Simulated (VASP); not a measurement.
# CaSnCl6 (P4/mmm) in VASP: single point with r2SCAN+rVV10

Aim: the single point of CaSnCl6 with r2SCAN+rVV10.

Everything below comes from runs of VASP 6.6.1. Logs are shortened: lines on timing, memory, paths and dates and some standing lists are left out, and cuts for length are marked.

### Step 1. The cell of the first run

The structure is tetragonal, space group P4/mmm (No. 123). The conventional cell has a = 4.644 Å, b = 4.644 Å, c = 8.218 Å, α = 90.00°, β = 90.00°, γ = 90.00°. Ca (site symmetry 4/mmm) has 12 Cl at 3.06 to 3.28 Å and 2 Sn at 4.11 Å within 4.2 Å. Within 4.2 Å of Sn (site symmetry 4/mmm) lie 12 Cl at 3.14 to 3.28 Å and 2 Ca at 4.11 Å. Within 4.2 Å of Cl (site symmetry 4/mmm) lie 10 Cl at 3.14 to 4.11 Å and 4 Sn at 3.28 Å. Within 4.2 Å of Cl (site symmetry 4/mmm) lie 10 Cl at 3.06 to 4.11 Å and 4 Ca at 3.28 Å. Within 4.0 Å of Cl (site symmetry 2mm) lie 2 Ca at 3.06 Å and 9 Cl at 3.06 to 3.98 Å and 2 Sn at 3.14 Å.

### Step 2. Single point, r2SCAN+rVV10

Input file POSCAR:

```
CaSnCl6
1.0
    4.6439314619      0.0000000000      0.0000000000
    0.0000000000      4.6439314619      0.0000000000
    0.0000000000      0.0000000000      8.2181732294
Ca Sn Cl
1 1 6
Direct
    0.0000000000      0.0000000000      0.5000000000
    0.0000000000      0.0000000000      0.0000000000
    0.5000000000      0.5000000000      0.0000000000
    0.5000000000      0.5000000000      0.5000000000
    0.5000000000      0.0000000000      0.2579810783
    0.5000000000      0.0000000000      0.7420189217
    0.0000000000      0.5000000000      0.2579810783
    0.0000000000      0.5000000000      0.7420189217
```

Input file INCAR.step1:

```
ALGO = Normal
EDIFF = 1E-4
ENCUT = 520
GGA = PE
ISMEAR = -1
LASPH = T
LCHARG = F
LREAL = F
LWAVE = T
NBANDS = 43
NELM = 60
PREC = Accurate
SIGMA = 0.03
```

Input file INCAR.step2:

```
ALGO = Normal
BPARAM = 11.95
CPARAM = 0.0093
EDIFF = 1E-6
ENCUT = 520
ISIF = 2
ISMEAR = -1
ISTART = 1
IVDW_NL = 2
LASPH = T
LCHARG = F
LMIXTAU = T
LREAL = F
LUSE_VDW = T
LWAVE = F
METAGGA = R2SCAN
NBANDS = 43
NELM = 60
PREC = Accurate
SIGMA = 0.03
```

Input file KPOINTS:

```
k-points
0
Gamma
  6 6 4
```

Potentials or basis: VASP PAW PBE potentials, release 64 (Ca_sv, Sn_d, Cl).

Run with:

```sh
$ cat potpaw_PBE.64/Ca_sv/POTCAR potpaw_PBE.64/Sn_d/POTCAR potpaw_PBE.64/Cl/POTCAR > POTCAR
$ cp INCAR.step1 INCAR
$ mpirun -np 1 vasp_std > vasp.out
$ cp INCAR.step2 INCAR
$ mpirun -np 1 vasp_std > vasp.out
```

OUTCAR:

```text
BPARAM = 11.95
   EDIFF = 1E-6
   ENCUT = 520
   ISIF = 2
   ISMEAR = -1
   ISTART = 1
   IVDW_NL = 2
   LASPH = T
   LREAL = F
   METAGGA = R2SCAN
   NELM = 60
   PREC = Accurate

 ion  position               nearest neighbor table
   1  0.000  0.000  0.500-
   2  0.000  0.000  0.000-   5 3.14   6 3.14   7 3.14   8 3.14   7 3.14   8 3.14   5 3.14   6 3.14

   3  0.500  0.500  0.000-
   4  0.500  0.500  0.500-
   5  0.500  0.000  0.258-   2 3.14   2 3.14
   6  0.500  0.000  0.742-   2 3.14   2 3.14
   7  0.000  0.500  0.258-   2 3.14   2 3.14
   8  0.000  0.500  0.742-   2 3.14   2 3.14

  LATTYP: Found a simple tetragonal cell.
 ALAT       =     4.6439314619
 C/A-ratio  =     1.7696585957

  Lattice vectors:

 A1 = (   4.6439314619,   0.0000000000,   0.0000000000)
 A2 = (   0.0000000000,   4.6439314619,   0.0000000000)
 A3 = (   0.0000000000,   0.0000000000,   8.2181732294)

Analysis of symmetry for initial positions (statically):
=====================================================================
 Subroutine PRICEL returns:
 Original cell was already a primitive cell.

 Routine SETGRP: Setting up the symmetry group for a
 simple tetragonal supercell.

 Subroutine GETGRP returns: Found 16 space group operations
 (whereof 16 operations were pure point group operations)
 out of a pool of 16 trial point group operations.

The static configuration has the point symmetry D_4h.

Analysis of symmetry for dynamics (positions and initial velocities):
=====================================================================
 Subroutine PRICEL returns:
 Original cell was already a primitive cell.

 Routine SETGRP: Setting up the symmetry group for a
 simple tetragonal supercell.

 Subroutine GETGRP returns: Found 16 space group operations
 (whereof 16 operations were pure point group operations)
 out of a pool of 16 trial point group operations.

The dynamic configuration has the point symmetry D_4h.

 Subroutine INISYM returns: Found 16 space group operations
 (whereof 16 operations are pure point group operations),
 and found     1 'primitive' translations

----------------------------------------------------------------------------------------

                                     Primitive cell

  volume of cell :     177.2339

  direct lattice vectors                    reciprocal lattice vectors
     4.643931462  0.000000000  0.000000000     0.215334789  0.000000000  0.000000000
     0.000000000  4.643931462  0.000000000     0.000000000  0.215334789  0.000000000
     0.000000000  0.000000000  8.218173229     0.000000000  0.000000000  0.121681543

  length of vectors
     4.643931462  4.643931462  8.218173229     0.215334789  0.215334789  0.121681543

  position of ions in fractional coordinates (direct lattice)
     0.000000000  0.000000000  0.500000000
     0.000000000  0.000000000  0.000000000
     0.500000000  0.500000000  0.000000000
     0.500000000  0.500000000  0.500000000
     0.500000000  0.000000000  0.257981078
     0.500000000  0.000000000  0.742018922
     0.000000000  0.500000000  0.257981078
     0.000000000  0.500000000  0.742018922

  ion indices of the primitive-cell ions
   primitive index   ion index
                 1           1
                 2           2
                 3           3
                 4           4
                 5           5
                 6           6
                 7           7
                 8           8

----------------------------------------------------------------------------------------

 KPOINTS: k-points

Automatic generation of k-mesh.
 Grid dimensions read from file:
 generate k-points for:    6    6    4

 Generating k-lattice:

  Cartesian coordinates                     Fractional coordinates (reciprocal lattice)
     0.035889131  0.000000000  0.000000000     0.166666667  0.000000000  0.000000000
     0.000000000  0.035889131  0.000000000     0.000000000  0.166666667  0.000000000
     0.000000000  0.000000000  0.030420386     0.000000000  0.000000000  0.250000000

  Length of vectors
     0.035889131  0.035889131  0.030420386

  Shift w.r.t. Gamma in fractional coordinates (k-lattice)
     0.000000000  0.000000000  0.000000000

 Subroutine IBZKPT returns following result:
 ===========================================

 Found     30 irreducible k-points:

 Following reciprocal coordinates:
            Coordinates               Weight
  0.000000  0.000000  0.000000      1.000000
  0.166667  0.000000  0.000000      4.000000
  0.333333  0.000000  0.000000      4.000000
  0.500000  0.000000  0.000000      2.000000
  0.166667  0.166667  0.000000      4.000000
  0.333333  0.166667  0.000000      8.000000
[... 16 lines left out ...]
  0.333333  0.000000  0.500000      4.000000
  0.500000  0.000000  0.500000      2.000000
 [... further k-points ...]
   k-points           NKPTS =     30   k-points in BZ     NKDIM =     30   number of bands    NBANDS=     43
   number of dos      NEDOS =    301   number of ions     NIONS =      8
   total plane-waves  NPLWV =  82944
   dimension x,y,z NGX =    36 NGY =   36 NGZ =   64
   dimension x,y,z NGXF=    72 NGYF=   72 NGZF=  128
   ions per type =               1   1   6
   NGX,Y,Z   is equivalent  to a cutoff of  12.89, 12.89, 12.95 a.u.
   NGXF,Y,Z  is equivalent  to a cutoff of  25.77, 25.77, 25.89 a.u.
 SYSTEM =  unknown system
   PREC   = accura    normal or accurate (medium, high low for compatibility)
   ISTART =      1    job   : 0-new  1-cont  2-samecut
   ICHARG =      0    charge: 1-file 2-atom 10-const
   ISPIN  =      1    spin polarized calculation?
   LNONCOLLINEAR =      F non collinear calculations
   LSORBIT =      F    spin-orbit coupling
   LASPH  =      T    aspherical Exc in radial PAW
   ENCUT  =  520.0 eV  38.22 Ry    6.18 a.u.   8.63  8.63 15.28*2*pi/ulx,y,z
   NELM   =     60;   NELMIN=  2; NELMDL=  0     # of ELM steps
   EDIFF  = 0.1E-05   stopping-criterion for ELM
   LREAL  =      F    real-space projection
   EDIFFG = 0.1E-04   stopping-criterion for IOM
   NSW    =      0    number of steps for IOM
   IBRION =     -1    ionic relax: 0-MD 1-quasi-New 2-CG
   NFREE  =      0    steps in history (QN), initial steepest desc. (CG)
   ISIF   =      2    stress and relaxation
   ISYM   =      2    0-nonsym 1-usesym 2-fastsym
   POTIM  = 0.5000    time-step for ionic-motion
   TEBEG  =    0.0;   TEEND  =   0.0 temperature during run
   PSTRESS=    0.0 pullay stress
   NELECT =      66.0000    total number of electrons
   NUPDOWN=      -1.0000    fix difference up-down
   EMIN   =  10.00;   EMAX   =-10.00  energy-range for DOS
   EFERMI =   0.00;   METHOD = LEGACY
   ISMEAR =    -1;   SIGMA  =   0.03  broadening in eV -4-tet -1-fermi 0-gaus
   EFERMI_NEDOS =   21; number of points for ismear=-14 and -15
   IALGO  =     38    algorithm
   IMIX   =      4    mixing-type and parameters
     AMIX     =   0.40;   BMIX     =  1.00
     AMIX_MAG =   1.60;   BMIX_MAG =  1.00
  volume/ion in A,a.u.               =      22.15       149.50
  Fermi-wavevector in a.u.,A,eV,Ry     =   1.177806  2.225731 18.874376  1.387227
  Thomas-Fermi vector in A             =   2.314146
   LORBIT       =      0    0 simple, 1 ext, 2 COOP (PROOUT), +10 PAW based schemes
   METAGGA = R2SCAN    functional components
   LHFCALC =     F    Hartree Fock is set to
   AEXX    =    0.0000 exact exchange contribution
   IVDW_NL    =     2    kernel type
   BPARAM     =11.9500
   IVDW    =     0    specifies the selected vdW correction
   LEPSILON=     F    determine dielectric tensor
   LRPA    =     F    only Hartree local field effects (RPA)
 non-spin polarized calculation
  energy-cutoff  :      520.00
  volume of cell :      177.23
 maximum number of plane-waves:      4820
 NGX is ok and might be reduce to    36

 number of electron      66.0000014 magnetization

 Free energy of the ion-electron system (eV)
  ---------------------------------------------------
  ext. energy  EPLUGINS =         0.00000000
  ---------------------------------------------------
  free energy    TOTEN  =       -74.19785874 eV

  energy without entropy =      -74.16303974  energy(sigma->0) =      -74.18044924

 E-fermi :   2.8533     XC(G=0): -10.1477

 val. band max:        2.8478199346   @ k =   0.5000   0.3333   0.0000
 cond. band min:       2.8547916493   @ k =   0.5000   0.5000   0.0000
 fundamental gap:      0.0069717146
 Fermi energy:         2.8533091737

 k-point     1 :       0.0000    0.0000    0.0000
  band No.  band energies     occupation
      1     -39.0233      2.00000
      2     -19.1283      2.00000
      3     -19.0883      2.00000
      4     -19.0883      2.00000
      5     -18.9394      2.00000
      6     -18.9274      2.00000
[... 35 lines left out ...]
     42       8.7518      0.00000
     43       9.4478      0.00000

 k-point     2 :       0.1667    0.0000    0.0000
  band No.  band energies     occupation
      1     -39.0232      2.00000
      2     -19.1269      2.00000
      3     -19.0939      2.00000
      4     -19.0879      2.00000
      5     -18.9390      2.00000
      6     -18.9284      2.00000
[... 35 lines left out ...]
     42       8.9907      0.00000
     43       9.8604      0.00000

 k-point     3 :       0.3333    0.0000    0.0000
  band No.  band energies     occupation
      1     -39.0230      2.00000
      2     -19.1239      2.00000
      3     -19.1053      2.00000
      4     -19.0871      2.00000
      5     -18.9381      2.00000
      6     -18.9304      2.00000
[... 35 lines left out ...]
     42       9.1414      0.00000
     43      10.3915      0.00000

 k-point     4 :       0.5000    0.0000    0.0000
  band No.  band energies     occupation
      1     -39.0229      2.00000
      2     -19.1224      2.00000
      3     -19.1109      2.00000
      4     -19.0868      2.00000
      5     -18.9378      2.00000
      6     -18.9314      2.00000
[... 863 lines left out ...]
     42       9.2508      0.00000
     43      10.4694      0.00000

 k-point    23 :       0.3333    0.0000    0.5000
  band No.  band energies     occupation
      1     -39.0230      2.00000
      2     -19.1251      2.00000
      3     -19.1054      2.00000
      4     -19.0872      2.00000
      5     -18.9370      2.00000
      6     -18.9302      2.00000
[... 35 lines left out ...]
     42       9.2040      0.00000
     43      10.4150      0.00000

 k-point    24 :       0.5000    0.0000    0.5000
  band No.  band energies     occupation
      1     -39.0229      2.00000
      2     -19.1236      2.00000
      3     -19.1111      2.00000
      4     -19.0869      2.00000
      5     -18.9366      2.00000
      6     -18.9311      2.00000
[... 35 lines left out ...]
     42       9.1954      0.00000
     43      10.8003      0.00000

 [... further k-points ...]

------------------------ aborting loop because EDIFF is reached ----------------------------------------

  FORCE on cell =-STRESS in cart. coord.  units (eV):
  Direction    XX          YY          ZZ          XY          YZ          ZX
  --------------------------------------------------------------------------------------
  -------------------------------------------------------------------------------------
  Total       -0.0391337     -0.0391337     -0.0089798      0.0000000      0.0000000     -0.0000000
  in kB       -0.3537650     -0.3537650     -0.0811765      0.0000000      0.0000000     -0.0000000
  external PRESSURE =      -0.2629021 kB  Pullay stress =       0.0000000 kB

 VOLUME and BASIS-vectors are now :
 -----------------------------------------------------------------------------
  energy-cutoff  :      520.00
  volume of cell :      177.23
      direct lattice vectors                 reciprocal lattice vectors
     4.643931462  0.000000000  0.000000000     0.215334789  0.000000000  0.000000000
     0.000000000  4.643931462  0.000000000     0.000000000  0.215334789  0.000000000
     0.000000000  0.000000000  8.218173229     0.000000000  0.000000000  0.121681543

 POSITION                                       TOTAL-FORCE (eV/Angst)
 -----------------------------------------------------------------------------------
      0.00000      0.00000      4.10909        -0.000000     -0.000000      0.000000
      0.00000      0.00000      0.00000        -0.000000     -0.000000      0.000000
      2.32197      2.32197      0.00000        -0.000000     -0.000000      0.000000
      2.32197      2.32197      4.10909        -0.000000     -0.000000      0.000000
      2.32197      0.00000      2.12013        -0.000000     -0.000000     -0.002044
      2.32197      0.00000      6.09804         0.000000     -0.000000      0.002044
      0.00000      2.32197      2.12013        -0.000000      0.000000     -0.002044
      0.00000      2.32197      6.09804         0.000000      0.000000      0.002044
 -----------------------------------------------------------------------------------
    total drift:                                0.000000     -0.000000      0.000000

  FREE ENERGIE OF THE ION-ELECTRON SYSTEM (eV)
  ---------------------------------------------------
  free  energy   TOTEN  =       -74.1978587357 eV

  energy  without entropy=      -74.1630397430  energy(sigma->0) =      -74.18044924
```

Run time: 6.4 min. Hardware: 1 thread of Intel Xeon 6975P-C (Granite Rapids), shared host; peak memory 0.73 GiB.

What came out:

* Free energy: -74.1979 eV
* Pressure: 0.0 GPa
* Band gap on the k mesh: zero (bands 33 and 34 overlap by 0.35 eV)

Forces on the atoms (eV/Å):
```
Ca   0.000  0.000  0.000
Sn   0.000  0.000  0.000
Cl   0.000  0.000  0.000
Cl   0.000  0.000  0.000
Cl   0.000  0.000 -0.002
Cl   0.000  0.000  0.002
Cl   0.000  0.000 -0.002
Cl   0.000  0.000  0.002
```

Levels at points of the mesh, in eV from the Fermi level:
| k point | band 31 | band 32 | band 33 | band 34 | band 35 | band 36 |
| --- | --- | --- | --- | --- | --- | --- |
| (0.00, 0.00, 0.00) | -0.76 | -0.16 | 0.09 | 0.09 | 3.04 | 4.47 |
| (0.50, 0.00, 0.00) | -0.45 | -0.04 | 0.02 | 0.27 | 3.37 | 3.37 |
| (0.50, 0.50, 0.00) | -0.14 | 0.00 | 0.00 | 0.48 | 4.14 | 4.65 |
| (0.00, 0.00, 0.50) | -0.56 | -0.37 | -0.26 | -0.26 | 2.54 | 4.22 |
| (0.50, 0.00, 0.50) | -0.56 | -0.55 | -0.17 | -0.06 | 3.24 | 3.56 |
| (0.50, 0.50, 0.50) | -0.39 | -0.24 | -0.21 | -0.18 | 3.58 | 4.49 |

Caveat: semilocal functionals underestimate gaps, and a narrow one can read as zero; the PAW data sets were made with another functional, which shifts forces and pressure a little; spin-orbit coupling is left out, which moves the levels of the heavy elements.
